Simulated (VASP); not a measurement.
A run of VASP 6.6.1 is set up as follows.

The input INCAR:

```
SYSTEM = InSe2
PREC     = Accurate       ! precision mode
ENCUT    = 520            ! plane-wave cutoff, eV
EDIFF    = 1E-6           ! SCF threshold, eV
ISMEAR   = 0              ! smearing method
SIGMA    = 0.15           ! smearing width, eV
LREAL    = .FALSE.        ! projectors in reciprocal space
LASPH    = .TRUE.         ! aspherical terms in the spheres
NELM     = 60             ! most SCF steps
ALGO     = Normal         ! electronic algorithm
ISIF     = 2              ! what is computed and relaxed
LWAVE    = .FALSE.        ! write WAVECAR
LCHARG   = .TRUE.         ! write CHGCAR
GGA      = PS             ! functional
LELF     = .TRUE.         ! ELF
LVHAR    = .TRUE.       
NBANDS   = 34             ! bands
```

KPOINTS

```
Automatic mesh
0
G
  12 12 6
  0 0 0
```

The input POSCAR:

```
InSe2
1.0
    3.8327851421      0.0000000000      0.0000000000
    0.0000000000      3.8327851421      0.0000000000
    0.0000000000      0.0000000000      9.3405132186
In Se
2 4
Direct
    0.0000000000      0.5000000000      0.6649671901
    0.5000000000      0.0000000000      0.2547374361
    0.0000000000      0.5000000000      0.3669879169
    0.5000000000      0.0000000000      0.6330120831
    0.0000000000      0.0000000000      0.0000000000
    0.5000000000      0.5000000000      0.0000000000
```

Potentials or basis: VASP PAW PBE potentials, release 64 (In_d, Se).

Launch:

```bash
$ cat potpaw_PBE.64/In_d/POTCAR potpaw_PBE.64/Se/POTCAR > POTCAR
$ mpirun -np 1 vasp_std > vasp.out
```

(1) Predict the band gap on the k mesh.

(2) What does it give for the largest force?

(3) Estimate the pressure.

Results:

(1) zero (bands 25 and 26 overlap by 2.00 eV).

(2) 0.665 eV/Å.

(3) 1.0 GPa.

Caveat: the cell differs from its parent crystal (all In atoms moved +0.375 Å, as atom 1 towards its neighbour atom 3 (Se) at 3.158 Å); the PAW data sets were made with another functional, which shifts forces and pressure a little; spin-orbit coupling is left out, which moves the levels of the heavy elements.

Timing: the PBEsol single point behind this (6 atoms in its input) needed 13 min of wall time on one MPI rank of Intel Xeon 8259CL. The host was shared, so the time is rough.
